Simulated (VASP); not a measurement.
Wanted: the native input for a VASP 6.6.1 run.

| Quantity | Value |
| --- | --- |
| Task | single point |
| Functional | PBE |
| Potentials or basis | VASP PAW PBE potentials, release 64 (Ga_d, N) |
| Cutoff | 520 eV |
| k mesh | 10 × 10 × 3 |
| Occupations | gaussian, width 0.05 eV |
| Spin | no spin polarisation |
| Dipole correction | no |
| Further INCAR settings | ALGO = Normal; EDIFF = 1e-06; NBANDS = 46 |

The structure of GaN lies in POSCAR:

```
GaN
1.0
   -3.2184289111      0.0000000000      0.0000000000
   -1.6092144555     -2.7872411973      0.0000000000
   -0.9655286733      0.0000000000     10.4860608832
Ga N
4 4
Direct
    0.2865885803      0.3333333333      0.1558158435
    0.1365885803      0.3333333333      0.6558158435
    0.3949219136      0.6666666667      0.9058158435
    0.5449219136      0.6666666667      0.4058158435
    0.0800780864      0.3333333333      0.8441841565
    0.2300780864      0.3333333333      0.3441841565
    0.6384114197      0.6666666667      0.0941841565
    0.4884114197      0.6666666667      0.5941841565
```

These files were run (other wordings do the same):

INCAR

```
SYSTEM = GaN
  ALGO = Normal
  EDIFF = 1E-6
  ENCUT = 520
  GGA = PE
  ISIF = 2
  ISMEAR = 0
  LASPH = .TRUE.
  LCHARG = .TRUE.
  LELF = .TRUE.
  LREAL = .FALSE.
  LVHAR = .TRUE.
  LWAVE = .FALSE.
  NBANDS = 46
  NELM = 100
  PREC = Accurate
  SIGMA = 0.05
```

KPOINTS

```
k-points
0
G
  10 10 3
  0 0 0
```

Potentials or basis: VASP PAW PBE potentials, release 64 (Ga_d, N).

Launch:

```sh
$ cat potpaw_PBE.64/Ga_d/POTCAR potpaw_PBE.64/N/POTCAR > POTCAR
$ mpirun -np 1 vasp_std > vasp.out
```

Results of the run:

```json
{
 "Pressure": "-0.7 GPa",
 "Largest force": "1.295 eV/Å",
 "Band gap on the k mesh": "1.18 eV"
}
```

Caveat: forces of over 1 eV/Å act on the atoms, so gaps and moduli don't describe the material at rest.

Wall time 7 min on 1 thread of Intel(R) Xeon(R) Platinum 8488C (Sapphire Rapids), on a shared host, peak memory 0.54 GiB.
